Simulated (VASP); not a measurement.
Crystal: YbS.

```
Yb S
1.0
     0.00000    2.83850    2.83850
     2.83850    0.00000    2.83850
     2.83850    2.83850    0.00000
Yb S
1 1
Direct
  0.50000 0.50000 0.50000
  0.00000 0.00000 0.00000
```

Base run:

```yaml
Program: VASP 6.6.1
Functional: PBEsol
Dispersion: D3(BJ)
Potentials_or_basis: VASP PAW PBE potentials, release 64 (Yb, S)
Cutoff: 600 eV
k_mesh: 6 × 6 × 6
Occupations: fermi-dirac, width 0.2 eV
Spin: no spin polarisation
```

Its results: pressure -9.5 GPa.

Question: The run is repeated on the same cell with these changes: spin from no spin polarisation to non-collinear spin, zero start, spin-orbit coupling; further incar settings from ALGO = Normal; EDIFF = 1e-06; NBANDS = 22 to ALGO = Normal; EDIFF = 1e-06; NBANDS = 42. What comes out?

Answer: Pressure -10.0 GPa; net moment 0.00 μB per cell.

Caveats: three body term missing; the cell stands under tension; the PAW data sets were made with another functional, which shifts forces and pressure a little.

Wall times with 2 atoms in the input: PBEsol+D3(BJ) single point, 29 s; PBEsol+D3(BJ) single point with spin-orbit coupling, 4.3 min. They ran on one MPI rank of Intel Xeon 8481C. The times give a sense of scale, and aren't a controlled comparison. The hosts were shared with other jobs.
